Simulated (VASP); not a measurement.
Input of a VASP 6.6.1 run:

INCAR

```
  ALGO = Normal
  EDIFF = 1E-6
  ENCUT = 500
  GGA = PE
  GGA_COMPAT = False
  ISIF = 2
  ISMEAR = 0
  LASPH = True
  LCHARG = True
  LELF = True
  LREAL = False
  LVHAR = True
  LWAVE = False
  NBANDS = 17
  NELM = 120
  PREC = Accurate
  SIGMA = 0.02
```

File KPOINTS:

```
k-points
0
Gamma
  10 10 10
```

POSCAR

```
PbSe
1.0
    0.0000000000      3.1091813432      3.1091813432
    3.1091813432      0.0000000000      3.1091813432
    3.1091813432      3.1091813432      0.0000000000
Pb Se
1 1
Direct
    0.0000000000      0.0000000000      0.0000000000
    0.5000000000      0.5000000000      0.5000000000
```

Potentials or basis: VASP PAW PBE potentials, release 64 (Pb_d, Se).

Launch:

```console
$ cat potpaw_PBE.64/Pb_d/POTCAR potpaw_PBE.64/Se/POTCAR > POTCAR
$ mpirun -np 1 vasp_std > vasp.out
```

**Question.** Predict the pressure.

**Answer.** 0.0 GPa.

**Question.** Estimate the band gap on the k mesh.

**Answer.** 0.44 eV.

Caveat: spin-orbit coupling is left out, which moves the levels of the heavy elements. A k mesh can miss the band edges.

Run time: the PBE single point behind this (2 atoms in its input) needed 16 s of wall time on one MPI rank of Intel Xeon 8481C. The host was shared with other jobs.
